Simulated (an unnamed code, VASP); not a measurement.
# Two plane-wave programs on Al24H3NO36

```
Al O N H
1.0
     9.51800    0.00000    0.00000
    -4.75900    8.24283    0.00000
     0.00000    0.00000   21.50635
Al O N H
24 36 1 3
Direct
  0.00000 0.00000 0.21692
  0.33516 0.16961 0.30509
  0.99982 0.00027 0.35741
  0.33333 0.16667 0.11625
  0.16667 0.33333 0.19418
  0.16944 0.33495 0.31717
  0.00000 0.50000 0.21692
  0.33445 0.66483 0.30509
  0.99973 0.49955 0.35745
  0.33333 0.66667 0.11625
  0.16667 0.83333 0.19418
  0.16666 0.83333 0.31777
  0.50000 0.00000 0.21692
  0.83333 0.16667 0.30593
  0.50045 0.00017 0.35742
  0.83333 0.16667 0.11625
  0.66667 0.33333 0.19418
  0.66505 0.33450 0.31717
  0.50000 0.50000 0.21692
  0.83038 0.66554 0.30509
  0.49999 0.50000 0.37712
  0.83333 0.66667 0.11625
  0.66667 0.83333 0.19418
  0.66550 0.83055 0.31717
  0.15312 0.00000 0.15521
  0.00000 0.15312 0.15521
  0.34688 0.34688 0.15521
  0.49511 0.17606 0.35948
  0.32777 0.32240 0.35740
  0.18096 0.00595 0.35875
  0.01021 0.33576 0.25899
  0.16431 0.17547 0.25837
  0.32076 0.48769 0.25660
  0.15312 0.50000 0.15521
  0.00000 0.65312 0.15521
  0.34688 0.84688 0.15521
  0.49463 0.67223 0.35740
  0.32499 0.81903 0.35875
  0.18094 0.50489 0.35948
  0.01117 0.83576 0.25872
  0.16424 0.67542 0.25872
  0.32459 0.98883 0.25872
  0.65312 0.00000 0.15521
  0.50000 0.15312 0.15521
  0.84688 0.34688 0.15521
  0.99653 0.17693 0.35898
  0.82307 0.31961 0.35898
  0.68040 0.00347 0.35898
  0.51230 0.33307 0.25660
  0.66423 0.17443 0.25900
  0.82451 0.48883 0.25837
  0.65312 0.50000 0.15521
  0.50000 0.65312 0.15521
  0.84688 0.84688 0.15521
  0.99404 0.67500 0.35875
  0.82394 0.81905 0.35948
  0.67759 0.50536 0.35740
  0.51117 0.83569 0.25837
  0.66692 0.67924 0.25660
  0.82557 0.98980 0.25900
  0.49979 0.49992 0.46957
  0.40331 0.50849 0.48575
  0.60474 0.59631 0.48587
  0.49112 0.39487 0.48581
```

Alike in both runs: task single point; functional PBEsol; k mesh 1 × 1 × 1; occupations gaussian, width 0.03 eV; no spin polarisation.

```csv
,VASP,unnamed code
version,VASP 6.6.1,unnamed code
potentials or method,"VASP PAW PBE potentials, release 64 (Al, O, N, H)","scalar-relativistic, plane waves, PAW"
plane-wave cutoff (eV),520,420
valence electrons in the cell,296,296
```

|  | VASP | unnamed code | unnamed code less VASP |
| --- | --- | --- | --- |
| rms of the force components (eV/Å) | 1.177 | 1.182 | +0.0053 |

VASP's potentials were made for PBE, not for PBEsol.

How long it took:

|  | VASP | unnamed code |
| --- | --- | --- |
| wall time | not given | 2.4 s |
| run on | 1 core | 4 threads |
| processor | virtual AMD Turin | AMD EPYC 7R13 (Zen 3) |
| GPUs | none | 1 NVIDIA H100 GPU |
| launch command | `mpirun -np 1 vasp_gam > vasp.out` | not recorded |

Each time is that of a single run on a shared host, so it is rough. A time includes anything else that the run computed. The unnamed code was a development build.
